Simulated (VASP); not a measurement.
# V (Fm-3m) in VASP: further runs

V is run at these levels: PBE; tasks: electric field gradients.

Everything below comes from runs of VASP 6.6.1. Logs are shortened: lines on timing, memory, paths and dates and some standing lists are left out, and cuts for length are marked.

## Step 1: The cell of the first run

Symmetry: Fm-3m, No. 225, cubic system. Conventional cell: a = 3.726 Å, b = 3.726 Å, c = 3.726 Å, α = 90.00°, β = 90.00°, γ = 90.00°. V (site symmetry m-3m) has 12 V at 2.63 Å within 3.5 Å.

This isn't the form of V at room conditions, which is bcc.

## Step 2: Electric field gradients, PBE, collinear spin, ferromagnetic start (12.93 Å³/atom)

Input file INCAR:

```
SYSTEM = V
ALGO = Normal
EDIFF = 1E-8
ENCUT = 520
GGA = PE
ISIF = 2
ISMEAR = -1
ISPIN = 2
LASPH = .True.
LCHARG = .False.
LEFG = .True.
LMAXMIX = 4
LORBIT = 11
LREAL = .False.
LWAVE = .False.
MAGMOM = 1.5
NBANDS = 16
NELM = 150
PREC = Accurate
SIGMA = 0.05
```

Input file KPOINTS:

```
k-points
0
Gamma
  16 16 16
  0 0 0
```

Input file POSCAR:

```
V
1.0
    0.0000000000      1.8628751499      1.8628751499
    1.8628751499      0.0000000000      1.8628751499
    1.8628751499      1.8628751499      0.0000000000
V
1
Direct
    0.0000000000      0.0000000000      0.0000000000
```

Potentials or basis: VASP PAW PBE potentials, release 64 (V_sv).

Run with:

```bash
$ cat potpaw_PBE.64/V_sv/POTCAR > POTCAR
$ mpirun -np 1 vasp_std > vasp.out
```

OUTCAR:

```text
SYSTEM = V
   EDIFF = 1E-8
   ENCUT = 520
   GGA = PE
   ISIF = 2
   ISMEAR = -1
   ISPIN = 2
   LASPH = .True.
   LORBIT = 11
   LREAL = .False.
   NELM = 150
   PREC = Accurate

 ion  position               nearest neighbor table
   1  0.000  0.000  0.000-

  LATTYP: Found a face centered cubic cell.
 ALAT       =     3.7257502998

  Lattice vectors:

 A1 = (   0.0000000000,   1.8628751499,   1.8628751499)
 A2 = (   1.8628751499,   0.0000000000,   1.8628751499)
 A3 = (   1.8628751499,   1.8628751499,   0.0000000000)

Analysis of symmetry for initial positions (statically):
=====================================================================
 Subroutine PRICEL returns:
 Original cell was already a primitive cell.

 Routine SETGRP: Setting up the symmetry group for a
 face centered cubic supercell.

 Subroutine GETGRP returns: Found 48 space group operations
 (whereof 48 operations were pure point group operations)
 out of a pool of 48 trial point group operations.

The static configuration has the point symmetry O_h .

Analysis of symmetry for dynamics (positions and initial velocities):
=====================================================================
 Subroutine PRICEL returns:
 Original cell was already a primitive cell.

 Routine SETGRP: Setting up the symmetry group for a
 face centered cubic supercell.

 Subroutine GETGRP returns: Found 48 space group operations
 (whereof 48 operations were pure point group operations)
 out of a pool of 48 trial point group operations.

The dynamic configuration has the point symmetry O_h .

Analysis of structural, dynamic, and magnetic symmetry:
=====================================================================
 Subroutine PRICEL returns:
 Original cell was already a primitive cell.

 Routine SETGRP: Setting up the symmetry group for a
 face centered cubic supercell.

 Subroutine GETGRP returns: Found 48 space group operations
 (whereof 48 operations were pure point group operations)
 out of a pool of 48 trial point group operations.

The overall configuration has the point symmetry O_h .

 Subroutine INISYM returns: Found 48 space group operations
 (whereof 48 operations are pure point group operations),
 and found     1 'primitive' translations

----------------------------------------------------------------------------------------

                                     Primitive cell

  volume of cell :      12.9295

  direct lattice vectors                    reciprocal lattice vectors
     0.000000000  1.862875150  1.862875150    -0.268402314  0.268402314  0.268402314
     1.862875150  0.000000000  1.862875150     0.268402314 -0.268402314  0.268402314
     1.862875150  1.862875150  0.000000000     0.268402314  0.268402314 -0.268402314

  length of vectors
     2.634503302  2.634503302  2.634503302     0.464886444  0.464886444  0.464886444

  position of ions in fractional coordinates (direct lattice)
     0.000000000  0.000000000  0.000000000

  ion indices of the primitive-cell ions
   primitive index   ion index
                 1           1

----------------------------------------------------------------------------------------

 KPOINTS: k-points

Automatic generation of k-mesh.
 Grid dimensions read from file:
 generate k-points for:   16   16   16

 Generating k-lattice:

  Cartesian coordinates                     Fractional coordinates (reciprocal lattice)
    -0.016775145  0.016775145  0.016775145     0.062500000  0.000000000  0.000000000
     0.016775145 -0.016775145  0.016775145     0.000000000  0.062500000  0.000000000
     0.016775145  0.016775145 -0.016775145     0.000000000  0.000000000  0.062500000

  Length of vectors
     0.029055403  0.029055403  0.029055403

[... 43 lines left out ...]
 SYSTEM =  V
   PREC   = accura    normal or accurate (medium, high low for compatibility)
   ISTART =      0    job   : 0-new  1-cont  2-samecut
   ICHARG =      2    charge: 1-file 2-atom 10-const
   ISPIN  =      2    spin polarized calculation?
   LNONCOLLINEAR =      F non collinear calculations
   LSORBIT =      F    spin-orbit coupling
   LASPH  =      T    aspherical Exc in radial PAW
   ENCUT  =  520.0 eV  38.22 Ry    6.18 a.u.   4.90  4.90  4.90*2*pi/ulx,y,z
   NELM   =    150;   NELMIN=  2; NELMDL= -5     # of ELM steps
   EDIFF  = 0.1E-07   stopping-criterion for ELM
   LREAL  =      F    real-space projection
   EDIFFG = 0.1E-06   stopping-criterion for IOM
   NSW    =      0    number of steps for IOM
   IBRION =     -1    ionic relax: 0-MD 1-quasi-New 2-CG
   NFREE  =      0    steps in history (QN), initial steepest desc. (CG)
   ISIF   =      2    stress and relaxation
   ISYM   =      2    0-nonsym 1-usesym 2-fastsym
   POTIM  = 0.5000    time-step for ionic-motion
   TEBEG  =    0.0;   TEEND  =   0.0 temperature during run
   PSTRESS=    0.0 pullay stress
   NELECT =      13.0000    total number of electrons
   NUPDOWN=      -1.0000    fix difference up-down
   EMIN   =  10.00;   EMAX   =-10.00  energy-range for DOS
   EFERMI =   0.00;   METHOD = LEGACY
   ISMEAR =    -1;   SIGMA  =   0.05  broadening in eV -4-tet -1-fermi 0-gaus
   EFERMI_NEDOS =   21; number of points for ismear=-14 and -15
   IALGO  =     38    algorithm
   IMIX   =      4    mixing-type and parameters
     AMIX     =   0.40;   BMIX     =  1.00
     AMIX_MAG =   1.60;   BMIX_MAG =  1.00
  volume/ion in A,a.u.               =      12.93        87.25
  Fermi-wavevector in a.u.,A,eV,Ry     =   1.640069  3.099282 36.597323  2.689827
  Thomas-Fermi vector in A             =   2.730769
   LORBIT       =     11    0 simple, 1 ext, 2 COOP (PROOUT), +10 PAW based schemes
   GGA     = PE    functional components
   LHFCALC =     F    Hartree Fock is set to
   AEXX    =    0.0000 exact exchange contribution
   IVDW    =     0    specifies the selected vdW correction
   LEPSILON=     F    determine dielectric tensor
   LRPA    =     F    only Hartree local field effects (RPA)
 spin polarized calculation
  energy-cutoff  :      520.00
  volume of cell :       12.93
 maximum number of plane-waves:       360
   NGX =  9   NGY =  9   NGZ =  9

 number of electron      13.0000002 magnetization      -0.0046469

 number of electron      13.0000002 magnetization       0.0002631

 Free energy of the ion-electron system (eV)
  ---------------------------------------------------
  ext. energy  EPLUGINS =         0.00000000
  ---------------------------------------------------
  free energy    TOTEN  =        -8.71243796 eV

  energy without entropy =       -8.69857016  energy(sigma->0) =       -8.70550406

 E-fermi :  10.5712     XC(G=0): -13.1303

 val. band max:       10.5538071381   @ k =  -0.3750   0.1875   0.0625
 cond. band min:      10.5756578791   @ k =   0.0625   0.0625   0.0000
 fundamental gap:      0.0218507410
 Fermi energy:        10.5711602132

 spin component 1

 k-point     1 :       0.0000    0.0000    0.0000
  band No.  band energies     occupation
      1     -53.4445      1.00000
      2     -26.6837      1.00000
      3     -26.6837      1.00000
      4     -26.6837      1.00000
      5       3.5592      1.00000
      6      10.7235      0.04538
[... 435 lines left out ...]
      5       3.9675      1.00000
      6      10.4880      0.84071
[... 8 lines left out ...]
     15      38.8148      0.00000
     16      40.2226      0.00000

 [... further k-points ...]

 spin component 2

 k-point     1 :       0.0000    0.0000    0.0000
  band No.  band energies     occupation
      1     -53.4443      1.00000
      2     -26.6834      1.00000
      3     -26.6834      1.00000
      4     -26.6834      1.00000
      5       3.5594      1.00000
      6      10.7237      0.04521
[... 435 lines left out ...]
      5       3.9677      1.00000
      6      10.4882      0.84021
[... 8 lines left out ...]
     15      38.8150      0.00000
     16      40.2227      0.00000

 [... further k-points ...]

------------------------ aborting loop because EDIFF is reached ----------------------------------------

  FORCE on cell =-STRESS in cart. coord.  units (eV):
  Direction    XX          YY          ZZ          XY          YZ          ZX
  --------------------------------------------------------------------------------------
  -------------------------------------------------------------------------------------
  Total        1.2058843      1.2058843      1.2058843      0.0000000      0.0000000      0.0000000
  in kB      149.4290248    149.4290248    149.4290248      0.0000000      0.0000000      0.0000000
  external PRESSURE =     149.4290248 kB  Pullay stress =       0.0000000 kB

 VOLUME and BASIS-vectors are now :
 -----------------------------------------------------------------------------
  energy-cutoff  :      520.00
  volume of cell :       12.93
      direct lattice vectors                 reciprocal lattice vectors
     0.000000000  1.862875150  1.862875150    -0.268402314  0.268402314  0.268402314
     1.862875150  0.000000000  1.862875150     0.268402314 -0.268402314  0.268402314
     1.862875150  1.862875150  0.000000000     0.268402314  0.268402314 -0.268402314

 POSITION                                       TOTAL-FORCE (eV/Angst)
 -----------------------------------------------------------------------------------
      0.00000      0.00000      0.00000         0.000000      0.000000      0.000000
 -----------------------------------------------------------------------------------
    total drift:                                0.000000     -0.000000     -0.000000

  FREE ENERGIE OF THE ION-ELECTRON SYSTEM (eV)
  ---------------------------------------------------
  free  energy   TOTEN  =        -8.7124379632 eV

  energy  without entropy=       -8.6985701624  energy(sigma->0) =       -8.70550406

 Electric field gradients (V/A^2)
---------------------------------------------------------------------
 ion       V_xx      V_yy      V_zz      V_xy      V_xz      V_yz
---------------------------------------------------------------------
   1      -0.000    -0.000    -0.000     0.001     0.001     0.001
---------------------------------------------------------------------

 Electric field gradients after diagonalization (V/A^2)
 (convention: |V_zz| > |V_xx| > |V_yy|)
----------------------------------------------------------------------
 ion       V_xx      V_yy      V_zz     asymmetry (V_yy - V_xx)/ V_zz
----------------------------------------------------------------------
   1      -0.001    -0.001     0.002       0.000
----------------------------------------------------------------------

           NMR quadrupolar parameters

 Cq : quadrupolar parameter    Cq=e*Q*V_zz/h
 eta: asymmetry parameters     (V_yy - V_xx)/ V_zz
 Q  : nuclear electric quadrupole moment in mb (millibarn)
----------------------------------------------------------------------
 ion       Cq(MHz)       eta       Q (mb)
----------------------------------------------------------------------
   1       0.000       0.000       1.000
----------------------------------------------------------------------

 total charge

# of ion       s       p       d       tot
------------------------------------------
    1        2.363   6.249   3.105  11.717

 magnetization (x)

# of ion       s       p       d       tot
------------------------------------------
    1        0.000   0.000   0.000   0.000
```

It took 31 s on 1 thread of Intel Xeon 6975P-C (Granite Rapids), shared host; peak memory 0.16 GiB.

Results:

| Quantity | Value |
| --- | --- |
| Free energy | -8.7124 eV |
| Pressure | 14.9 GPa |
| Net moment | 0.00 μB per cell |
| Largest electric field gradient by atom | under 0.05 V/Å² on every atom |
| Valence electrons inside the program's atomic spheres | V 11.72 |

Levels at points of the mesh, in eV from the Fermi level:
Spin up:
| k point | band 2 | band 3 | band 4 | band 5 | band 6 | band 7 | band 8 | band 9 | band 10 | band 11 |
| --- | --- | --- | --- | --- | --- | --- | --- | --- | --- | --- |
| (0.00, 0.00, 0.00) | -37.25 | -37.25 | -37.25 | -7.01 | 0.15 | 0.15 | 0.15 | 2.08 | 2.08 | 18.05 |
| (0.50, 0.00, 0.00) | -38.28 | -37.38 | -37.38 | -3.55 | 0.01 | 0.01 | 0.99 | 3.36 | 3.36 | 9.83 |
| (0.50, 0.50, 0.00) | -38.20 | -37.61 | -37.61 | -3.80 | -2.90 | 3.35 | 3.70 | 3.70 | 3.76 | 12.61 |
Spin down:
```tsv
k point	band 4	band 5	band 6	band 7	band 8	band 9
(0.00, 0.00, 0.00)	-37.25	-7.01	0.15	0.15	0.15	2.08
(0.50, 0.00, 0.00)	-37.38	-3.55	0.01	0.01	0.99	3.36
(0.50, 0.50, 0.00)	-37.61	-3.80	-2.90	3.35	3.70	3.70
```

Caveat: the cell stands under pressure; the moments typed at the start vanished in this run.

## Step 3: Electric field gradients, PBE, collinear spin, ferromagnetic start (13.27 Å³/atom)

This run uses another cell than the first one, of 13.27 Å³/atom.

INCAR is that of step 2.

KPOINTS is that of step 2.

Input file POSCAR:

```
V
1.0
    0.0000000000      1.8790748773      1.8790748773
    1.8790748773      0.0000000000      1.8790748773
    1.8790748773      1.8790748773      0.0000000000
V
1
Direct
    0.0000000000      0.0000000000      0.0000000000
```

Potentials or basis: VASP PAW PBE potentials, release 64 (V_sv).

Run with:

```bash
$ cat potpaw_PBE.64/V_sv/POTCAR > POTCAR
$ mpirun -np 1 vasp_std > vasp.out
```

OUTCAR:

```text
SYSTEM = V
   EDIFF = 1E-8
   ENCUT = 520
   GGA = PE
   ISIF = 2
   ISMEAR = -1
   ISPIN = 2
   LASPH = .True.
   LORBIT = 11
   LREAL = .False.
   NELM = 150
   PREC = Accurate

 ion  position               nearest neighbor table
   1  0.000  0.000  0.000-

  LATTYP: Found a face centered cubic cell.
 ALAT       =     3.7581497546

  Lattice vectors:

 A1 = (   0.0000000000,   1.8790748773,   1.8790748773)
 A2 = (   1.8790748773,   0.0000000000,   1.8790748773)
 A3 = (   1.8790748773,   1.8790748773,   0.0000000000)

Analysis of symmetry for initial positions (statically):
=====================================================================
 Subroutine PRICEL returns:
 Original cell was already a primitive cell.

 Routine SETGRP: Setting up the symmetry group for a
 face centered cubic supercell.

 Subroutine GETGRP returns: Found 48 space group operations
 (whereof 48 operations were pure point group operations)
 out of a pool of 48 trial point group operations.

The static configuration has the point symmetry O_h .

Analysis of symmetry for dynamics (positions and initial velocities):
=====================================================================
 Subroutine PRICEL returns:
 Original cell was already a primitive cell.

 Routine SETGRP: Setting up the symmetry group for a
 face centered cubic supercell.

 Subroutine GETGRP returns: Found 48 space group operations
 (whereof 48 operations were pure point group operations)
 out of a pool of 48 trial point group operations.

The dynamic configuration has the point symmetry O_h .

Analysis of structural, dynamic, and magnetic symmetry:
[... 632 lines left out ...]
      4     -27.0941      1.00000
      5       3.2794      1.00000
      6      10.3844      0.04029
[... 435 lines left out ...]
      5       3.6781      1.00000
      6      10.1577      0.79631
[... 8 lines left out ...]
     15      37.9702      0.00000
     16      39.3177      0.00000

 [... further k-points ...]

------------------------ aborting loop because EDIFF is reached ----------------------------------------

  FORCE on cell =-STRESS in cart. coord.  units (eV):
  Direction    XX          YY          ZZ          XY          YZ          ZX
  --------------------------------------------------------------------------------------
  -------------------------------------------------------------------------------------
  Total        0.7641140      0.7641140      0.7641140      0.0000000     -0.0000000      0.0000000
  in kB       92.2585255     92.2585255     92.2585255      0.0000000     -0.0000000      0.0000000
  external PRESSURE =      92.2585255 kB  Pullay stress =       0.0000000 kB

 VOLUME and BASIS-vectors are now :
 -----------------------------------------------------------------------------
  energy-cutoff  :      520.00
  volume of cell :       13.27
      direct lattice vectors                 reciprocal lattice vectors
     0.000000000  1.879074877  1.879074877    -0.266088385  0.266088385  0.266088385
     1.879074877  0.000000000  1.879074877     0.266088385 -0.266088385  0.266088385
     1.879074877  1.879074877  0.000000000     0.266088385  0.266088385 -0.266088385

 POSITION                                       TOTAL-FORCE (eV/Angst)
 -----------------------------------------------------------------------------------
      0.00000      0.00000      0.00000         0.000000      0.000000      0.000000
 -----------------------------------------------------------------------------------
    total drift:                                0.000000      0.000000      0.000000

  FREE ENERGIE OF THE ION-ELECTRON SYSTEM (eV)
  ---------------------------------------------------
  free  energy   TOTEN  =        -8.7381313718 eV

  energy  without entropy=       -8.7240620565  energy(sigma->0) =       -8.73109671

 Electric field gradients (V/A^2)
---------------------------------------------------------------------
 ion       V_xx      V_yy      V_zz      V_xy      V_xz      V_yz
---------------------------------------------------------------------
   1      -0.000     0.000     0.000     0.001     0.001     0.001
---------------------------------------------------------------------

 Electric field gradients after diagonalization (V/A^2)
 (convention: |V_zz| > |V_xx| > |V_yy|)
----------------------------------------------------------------------
 ion       V_xx      V_yy      V_zz     asymmetry (V_yy - V_xx)/ V_zz
----------------------------------------------------------------------
   1      -0.001    -0.001     0.003       0.000
----------------------------------------------------------------------

           NMR quadrupolar parameters

 Cq : quadrupolar parameter    Cq=e*Q*V_zz/h
 eta: asymmetry parameters     (V_yy - V_xx)/ V_zz
 Q  : nuclear electric quadrupole moment in mb (millibarn)
----------------------------------------------------------------------
 ion       Cq(MHz)       eta       Q (mb)
----------------------------------------------------------------------
   1       0.000       0.000       1.000
----------------------------------------------------------------------

 total charge

# of ion       s       p       d       tot
------------------------------------------
    1        2.355   6.240   3.074  11.669

 magnetization (x)

# of ion       s       p       d       tot
------------------------------------------
    1       -0.000  -0.000  -0.000  -0.000
```

It took 32 s on 1 thread of Intel Xeon 6975P-C (Granite Rapids), shared host; peak memory 0.16 GiB.

Results:

* Free energy: -8.7381 eV
* Pressure: 9.2 GPa
* Net moment: 0.00 μB per cell
* Largest electric field gradient by atom: under 0.05 V/Å² on every atom
* Valence electrons inside the program's atomic spheres: V 11.67

Levels at points of the mesh, in eV from the Fermi level:
Spin up:
| k point | band 4 | band 5 | band 6 | band 7 | band 8 | band 9 |
| --- | --- | --- | --- | --- | --- | --- |
| (0.00, 0.00, 0.00) | -37.32 | -6.95 | 0.16 | 0.16 | 0.16 | 2.01 |
| (0.50, 0.00, 0.00) | -37.44 | -3.47 | 0.03 | 0.03 | 0.91 | 3.25 |
| (0.50, 0.50, 0.00) | -37.65 | -3.67 | -2.79 | 3.24 | 3.58 | 3.58 |
Spin down:
| k point | band 2 | band 3 | band 4 | band 5 | band 6 | band 7 | band 8 | band 9 | band 10 | band 11 |
| --- | --- | --- | --- | --- | --- | --- | --- | --- | --- | --- |
| (0.00, 0.00, 0.00) | -37.32 | -37.32 | -37.32 | -6.95 | 0.16 | 0.16 | 0.16 | 2.01 | 2.01 | 17.90 |
| (0.50, 0.00, 0.00) | -38.26 | -37.44 | -37.44 | -3.47 | 0.03 | 0.03 | 0.91 | 3.25 | 3.25 | 9.51 |
| (0.50, 0.50, 0.00) | -38.19 | -37.65 | -37.65 | -3.67 | -2.79 | 3.24 | 3.58 | 3.58 | 3.62 | 12.27 |

Caveat: the cell stands under pressure; the moments typed at the start vanished in this run.

[end of part 1 of 2]
